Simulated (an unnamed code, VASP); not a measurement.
# Two plane-wave programs on HfB3N

```xyz
5
Lattice="3.6140 0.0000 0.0000 0.0000 3.6140 0.0000 0.0000 0.0000 3.6140" Properties=species:S:1:pos:R:3 pbc="T T T"
Hf    0.0000    0.0000    0.0000
B     1.8070    1.8070    0.0000
B     1.8070    0.0000    1.8070
B     0.0000    1.8070    1.8070
N     1.8070    1.8070    1.8070
```

Alike in both runs: task relaxation of cell and atoms; functional PBE; k mesh 10 × 10 × 10; occupations gaussian, width 0.1 eV; no spin polarisation.

|  | VASP | unnamed code |
| --- | --- | --- |
| version | VASP 6.6.1 | unnamed code |
| potentials or method | VASP PAW PBE potentials, release 64 (Hf_pv, B, N) | scalar-relativistic, plane waves, PAW |
| plane-wave cutoff (eV) | 600 | 420 |
| valence electrons in the cell | 24 | 40 |

```csv
,VASP,unnamed code,unnamed code less VASP
"gap on the k mesh at the Fermi level, each at its own relaxed structure (eV)",none,none,-
relaxed volume (Å³/atom),9.44,9.45,+0.007
relaxed length of the cell vector where the two differ most in proportion (Å),3.614,3.615,+0.0010
```

A gap of «none» marks a metal or a gap that the smearing closes. VASP's potentials hold 24 valence electrons a cell and the unnamed code's 40, so a difference there can come from the potentials and not from the codes.

Neither program's run includes spin-orbit coupling. Noted on VASP's run: the relaxation stopped at its first step, so nothing moved.

Run times:

- unnamed code: 25 s of wall time on 1 thread of an Arm Neoverse N1, started by `dft run input.yaml --threads 1 --pin off --max-ram 2560MiB --backend cpu --events-out ev --progress --plain --runs-dir out`.

Each time is that of a single run on a host shared with other jobs, which can slow it. The unnamed code's time covers its whole relaxation, of 3 steps. The unnamed code was a development build.
